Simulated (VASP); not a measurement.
The system is ZnS.

```
Zn S
1.0
     3.80685    0.00000    0.00000
    -1.90343    3.29683    0.00000
     0.00000    0.00000    6.24759
Zn S
2 2
Direct
  0.33333 0.66667 0.00540
  0.66667 0.33333 0.50540
  0.33333 0.66667 0.37960
  0.66667 0.33333 0.87960
```

Base run:

| Item | Value |
| --- | --- |
| Program | VASP 6.6.1 |
| Functional | PBE |
| Potentials or basis | VASP PAW PBE potentials, release 64 (Zn, S) |
| Cutoff | 500 eV |
| k mesh | 8 × 8 × 4 |
| Occupations | gaussian, width 0.05 eV |
| Spin | no spin polarisation |

Its results: band gap on the k mesh 2.21 eV; pressure 2.3 GPa.

Q: The run is repeated on the same cell with these changes: dispersion from none to D3(BJ). What comes out?

A: Band gap on the k mesh 2.21 eV; pressure -0.5 GPa.

Dispersion adds attraction, which lowers the pressure at fixed volume and, as a term added to the energy, leaves the levels alone.

Wall time of the runs with 4 atoms in the input: PBE+D3(BJ) single point, 1.9 min; PBE single point, 2.2 min. They ran on one MPI rank of Intel Xeon 8259CL. Launch command: `mpirun -np 1 vasp_std > vasp.out`. Each time covers all that its run computed. The hosts were shared, so the times are rough.
